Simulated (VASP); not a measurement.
Here is a VASP 6.6.1 calculation.

Contents of INCAR:

```
SYSTEM = Mg
ALGO = Normal
EDIFF = 1E-6
ENCUT = 520
GGA = PS
ISIF = 2
ISMEAR = 0
LASPH = .TRUE.
LCHARG = .TRUE.
LELF = .TRUE.
LREAL = .FALSE.
LVHAR = .TRUE.
LWAVE = .FALSE.
NBANDS = 7
NELM = 60
PREC = Accurate
SIGMA = 0.15
```

Contents of KPOINTS:

```
k-points
0
G
  18 18 18
  0 0 0
```

Contents of POSCAR:

```
Mg
1.0
   -1.9070000000      1.9070000000      1.9018000000
    1.9070000000     -1.9070000000      1.9018000000
    1.9070000000      1.9070000000     -1.9018000000
Mg
1
Direct
    0.0000000000      0.0000000000      0.0000000000
```

Potentials or basis: VASP PAW PBE potentials, release 64 (Mg).

The run is started by

```console
$ cat potpaw_PBE.64/Mg/POTCAR > POTCAR
$ mpirun -np 1 vasp_std > vasp.out
```

Question: What does it give for the pressure?

Answer: -5.0 GPa.

Question: Predict the band gap on the k mesh.

Answer: Zero (bands 1 and 2 overlap by 4.29 eV).

Caveat: the cell stands under tension; the PAW data sets were made with another functional, which shifts forces and pressure a little.

Timing: the PBEsol single point behind this took 63 s (wall time) on one MPI rank of Intel Xeon 8481C. The host was shared with other jobs, which can slow a run.
